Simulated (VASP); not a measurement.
# As in VASP: single point with r2SCAN+rVV10

Aim: the single point of As with r2SCAN+rVV10.

Everything below comes from runs of VASP 6.6.1. Logs are shortened: lines on timing, memory, paths and dates and some standing lists are left out, and cuts for length are marked.

**1. The cell of the first run**

The cell holds a slab with vacuum, 6 atoms: a = 6.261 Å, b = 6.261 Å, c = 19.600 Å, α = 90.00°, β = 90.00°, γ = 120.00°.

**2. Single point, r2SCAN+rVV10**

The input, POSCAR:

```
As
1.0
    6.2610611174      0.0000000000      0.0000000000
   -3.1305305587      5.4222379823      0.0000000000
    0.0000000000      0.0000000000     19.6000000000
As
6
Direct
    0.6666670000      0.6666670000      0.5535726374
    0.3335512967      0.9990249662      0.5535721830
    1.0012025756      0.3336704320      0.5535682759
    0.3338509624      0.3327336859      0.6228997501
    1.0000396260      0.6664031009      0.6229243649
    0.6675298880      1.0002264530      0.6228978437
```

The input, INCAR.step1:

```
ALGO = Normal
DIPOL = 0.5 0.5 0.588
EDIFF = 1E-5
ENCUT = 440
GGA = PE
GGA_COMPAT = False
IDIPOL = 3
ISMEAR = 0
LASPH = True
LCHARG = False
LDIPOL = True
LREAL = False
LWAVE = True
NBANDS = 24
NELM = 120
NELMDL = -8
PREC = Accurate
SIGMA = 0.04
```

The input, INCAR.step2:

```
ALGO = Normal
BPARAM = 11.95
CPARAM = 0.0093
DIPOL = 0.5 0.5 0.588
EDIFF = 1E-6
ENCUT = 440
GGA_COMPAT = False
IDIPOL = 3
ISIF = 2
ISMEAR = 0
ISTART = 1
IVDW_NL = 2
LASPH = True
LCHARG = True
LDIPOL = True
LELF = True
LMIXTAU = True
LREAL = False
LUSE_VDW = True
LVACPOTAV = True
LVHAR = True
LWAVE = False
METAGGA = R2SCAN
NBANDS = 24
NELM = 120
PREC = Accurate
SIGMA = 0.04
```

The input, KPOINTS:

```
k-points
0
Gamma
  6 6 1
```

Potentials or basis: VASP PAW PBE potentials, release 64 (As).

The run is started by

```bash
cat potpaw_PBE.64/As/POTCAR > POTCAR
cp INCAR.step1 INCAR
mpirun -np 1 vasp_std > vasp.out
cp INCAR.step2 INCAR
mpirun -np 1 vasp_std > vasp.out
```

OUTCAR:

```text
BPARAM = 11.95
   EDIFF = 1E-6
   ENCUT = 440
   ISIF = 2
   ISMEAR = 0
   ISTART = 1
   IVDW_NL = 2
   LASPH = True
   LREAL = False
   METAGGA = R2SCAN
   NELM = 120
   PREC = Accurate

 ion  position               nearest neighbor table
   1  0.667  0.667  0.554-   6 2.49   4 2.49   5 2.49
   2  0.334  0.999  0.554-   5 2.49   6 2.49   4 2.49
   3  0.001  0.334  0.554-   4 2.49   5 2.49   6 2.49
   4  0.334  0.333  0.623-   3 2.49   1 2.49   2 2.49
   5  0.000  0.666  0.623-   2 2.49   3 2.49   1 2.49
   6  0.668  0.000  0.623-   1 2.49   2 2.49   3 2.49

  LATTYP: Found a hexagonal cell.
 ALAT       =     6.2610611174
 C/A-ratio  =     3.1304597787

  Lattice vectors:

 A1 = (   6.2610611174,   0.0000000000,   0.0000000000)
 A2 = (  -3.1305305587,   5.4222379823,   0.0000000000)
 A3 = (   0.0000000000,   0.0000000000,  19.6000000000)

Analysis of symmetry for initial positions (statically):
=====================================================================
 Subroutine PRICEL returns:
 Original cell was already a primitive cell.

 Routine SETGRP: Setting up the symmetry group for a
 hexagonal supercell.

 Subroutine GETGRP returns: Found  1 space group operations
 (whereof  1 operations were pure point group operations)
 out of a pool of 24 trial point group operations.

The static configuration has the point symmetry C_1 .

Analysis of symmetry for dynamics (positions and initial velocities):
=====================================================================
 Subroutine PRICEL returns:
 Original cell was already a primitive cell.

 Routine SETGRP: Setting up the symmetry group for a
 hexagonal supercell.

 Subroutine GETGRP returns: Found  1 space group operations
 (whereof  1 operations were pure point group operations)
 out of a pool of 24 trial point group operations.

The dynamic configuration has the point symmetry C_1 .

 Subroutine INISYM returns: Found  1 space group operations
 (whereof  1 operations are pure point group operations),
 and found     1 'primitive' translations

----------------------------------------------------------------------------------------

                                     Primitive cell

  volume of cell :     665.3997

  direct lattice vectors                    reciprocal lattice vectors
[... 97 lines left out ...]
   ISYM   =      2    0-nonsym 1-usesym 2-fastsym
   POTIM  = 0.5000    time-step for ionic-motion
   TEBEG  =    0.0;   TEEND  =   0.0 temperature during run
   PSTRESS=    0.0 pullay stress
   NELECT =      30.0000    total number of electrons
   NUPDOWN=      -1.0000    fix difference up-down
   EMIN   =  10.00;   EMAX   =-10.00  energy-range for DOS
   EFERMI =   0.00;   METHOD = LEGACY
   ISMEAR =     0;   SIGMA  =   0.04  broadening in eV -4-tet -1-fermi 0-gaus
   EFERMI_NEDOS =   21; number of points for ismear=-14 and -15
   IALGO  =     38    algorithm
   IMIX   =      4    mixing-type and parameters
     AMIX     =   0.40;   BMIX     =  1.00
     AMIX_MAG =   1.60;   BMIX_MAG =  1.00
  volume/ion in A,a.u.               =     110.90       748.39
  Fermi-wavevector in a.u.,A,eV,Ry     =   0.582668  1.101083  4.619203  0.339502
  Thomas-Fermi vector in A             =   1.627663
   LORBIT       =      0    0 simple, 1 ext, 2 COOP (PROOUT), +10 PAW based schemes
   METAGGA = R2SCAN    functional components
   LHFCALC =     F    Hartree Fock is set to
   AEXX    =    0.0000 exact exchange contribution
   IVDW_NL    =     2    kernel type
   BPARAM     =11.9500
   IVDW    =     0    specifies the selected vdW correction
   LEPSILON=     F    determine dielectric tensor
   LRPA    =     F    only Hartree local field effects (RPA)
 non-spin polarized calculation
 Gauss-broadening in eV      SIGMA  =   0.04
  energy-cutoff  :      440.00
  volume of cell :      665.40
 maximum number of plane-waves:     13999
 NGX is ok and might be reduce to    48

 dipolmoment           0.000000      0.000000     -0.000000 electrons x Angstroem

 number of electron      30.0000004 magnetization

 dipolmoment           0.000000      0.000000      0.000001 electrons x Angstroem

 Free energy of the ion-electron system (eV)
  ---------------------------------------------------
  ext. energy  EPLUGINS =         0.00000000
  ---------------------------------------------------
  free energy    TOTEN  =       -86.95887981 eV

  energy without entropy =      -86.95887981  energy(sigma->0) =      -86.95887981

 E-fermi :  -3.7606     XC(G=0):  -2.5824

 val. band max:       -3.9595098565   @ k =   0.0000   0.0000   0.0000
 cond. band min:      -1.8912906161   @ k =   0.3333   0.3333   0.0000
 fundamental gap:      2.0682192404
 Fermi energy:        -3.7606172044

 k-point     1 :       0.0000    0.0000    0.0000
  band No.  band energies     occupation
      1     -17.8932      2.00000
      2     -14.1682      2.00000
      3     -14.1680      2.00000
      4     -14.1588      2.00000
      5     -14.1586      2.00000
      6     -11.0306      2.00000
[... 529 lines left out ...]
     23       1.0951      0.00000
     24       1.0964      0.00000

------------------------ aborting loop because EDIFF is reached ----------------------------------------

  FORCE on cell =-STRESS in cart. coord.  units (eV):
  Direction    XX          YY          ZZ          XY          YZ          ZX
  --------------------------------------------------------------------------------------
  -------------------------------------------------------------------------------------
  Total       -1.9915838     -1.9916096      0.2899675      0.0000128     -0.0000529      0.0000311
  in kB       -4.7954192     -4.7954812      0.6981959      0.0000308     -0.0001274      0.0000748
  external PRESSURE =      -2.9642348 kB  Pullay stress =       0.0000000 kB

 VOLUME and BASIS-vectors are now :
 -----------------------------------------------------------------------------
  energy-cutoff  :      440.00
  volume of cell :      665.40
      direct lattice vectors                 reciprocal lattice vectors
     6.261061117  0.000000000  0.000000000     0.159717336  0.092212847  0.000000000
    -3.130530559  5.422237982  0.000000000     0.000000000  0.184425693  0.000000000
     0.000000000  0.000000000 19.600000000     0.000000000  0.000000000  0.051020408

 POSITION                                       TOTAL-FORCE (eV/Angst)
 -----------------------------------------------------------------------------------
      2.08702      3.61483     10.85002         0.023157     -0.009420     -0.081370
     -1.03909      5.41695     10.85001        -0.003334      0.025595     -0.081366
     -1.03704      1.80924     10.84994        -0.019809     -0.016146     -0.080988
      1.04863      1.80416     12.20884        -0.000640      0.006717      0.081514
     -2.08595      3.61340     12.20932         0.006118     -0.002934      0.080651
      4.17874      0.00123     12.20880        -0.005493     -0.003813      0.081559
 -----------------------------------------------------------------------------------
    total drift:                               -0.000224      0.000062     -0.000010

  FREE ENERGIE OF THE ION-ELECTRON SYSTEM (eV)
  ---------------------------------------------------
  free  energy   TOTEN  =       -86.9588798131 eV

  energy  without entropy=      -86.9588798131  energy(sigma->0) =      -86.95887981

 vacuum level on the upper side and lower side of the slab         1.924         1.923
```

OUTCAR.step1:

```text
EDIFF = 1E-5
   ENCUT = 440
   GGA = PE
   ISMEAR = 0
   LASPH = True
   LREAL = False
   NELM = 120
   NELMDL = -8
   PREC = Accurate

[... 775 lines left out ...]
      4.17874      0.00123     12.20880        -0.004598     -0.000758      0.471903
 -----------------------------------------------------------------------------------
    total drift:                               -0.000209      0.000068      0.000209

  FREE ENERGIE OF THE ION-ELECTRON SYSTEM (eV)
  ---------------------------------------------------
  free  energy   TOTEN  =       -27.9737887650 eV

  energy  without entropy=      -27.9737887650  energy(sigma->0) =      -27.97378876

 vacuum level on the upper side and lower side of the slab         1.928         1.926
```

It took 29 min on 1 thread of Oxide Virtual Turin-like, shared host; peak memory 1.9 GiB.

What came out:

* Free energy: -86.9589 eV
* Largest force: 0.085 eV/Å
* Band gap on the k mesh: 2.07 eV

Forces on the atoms (eV/Å):
```
As   0.023 -0.009 -0.081
As  -0.003  0.026 -0.081
As  -0.020 -0.016 -0.081
As  -0.001  0.007  0.082
As   0.006 -0.003  0.081
As  -0.005 -0.004  0.082
```

Levels at points of the mesh, in eV from the valence-band top:
```csv
k point,band 12,band 13,band 14,band 15,band 16,band 17,band 18,band 19
"(0.00, 0.00, 0.00)",-1.82,-0.22,0.00,0.00,2.38,2.56,2.57,3.84
"(0.50, 0.00, 0.00)",-1.94,-1.34,-0.14,-0.14,2.37,3.31,3.32,3.77
"(0.00, 0.50, 0.00)",-1.94,-1.34,-0.14,-0.14,2.37,3.31,3.32,3.77
"(0.50, 0.50, 0.00)",-1.94,-1.34,-0.14,-0.14,2.37,3.31,3.32,3.77
```

Caveat: the PAW data sets were made with another functional, which shifts forces and pressure a little.
